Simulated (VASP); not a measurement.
# Ta2Ti: single point with PBE

The system is Ta2Ti.

```
CELL_PARAMETERS angstrom
4.05821 0.00000 0.00000
-2.02911 3.51451 0.00000
0.00000 0.00000 2.91615
ATOMIC_POSITIONS crystal
Ti 0.00000 0.00000 0.00000
Ta 0.33333 0.66667 0.50000
Ta 0.66667 0.33333 0.50000
```

The cell was generated, and may not be a known phase.

- Program: VASP 6.6.1
- Task: single point
- Functional: PBE
- Potentials or basis: VASP PAW PBE potentials, release 64 (Ti_sv, Ta_pv)
- Cutoff: 500 eV
- k mesh: 6 × 6 × 6
- Occupations: gaussian, width 0.1 eV
- Spin: no spin polarisation

```
Pressure               : 77.6 GPa
Band gap on the k mesh : zero (bands 17 and 18 overlap by 2.21 eV)
```

Stress tensor (GPa, compression positive):
```
90.54  0.00  0.00
 0.00 90.54  0.00
 0.00  0.00 51.72
```

Levels at points of the mesh, in eV from the Fermi level:
```tsv
k point	band 15	band 16	band 17	band 18	band 19	band 20
(0.00, 0.00, 0.00)	-0.58	-0.53	-0.53	0.55	0.55	0.78
(0.50, 0.00, 0.00)	-1.66	-1.45	-1.16	0.01	0.86	1.03
(0.00, 0.00, 0.50)	-3.06	-2.28	1.35	1.35	1.89	1.89
(0.50, 0.00, 0.50)	-3.30	-1.45	-0.12	0.47	1.41	1.76
```

It took 24 s on 1 thread of Intel Xeon 8481C (shared host), peak memory 0.17 GiB.

Caveat: the stress differs along the axes, from 52 to 91 GPa; spin-orbit coupling is left out, which moves the levels of the heavy elements.
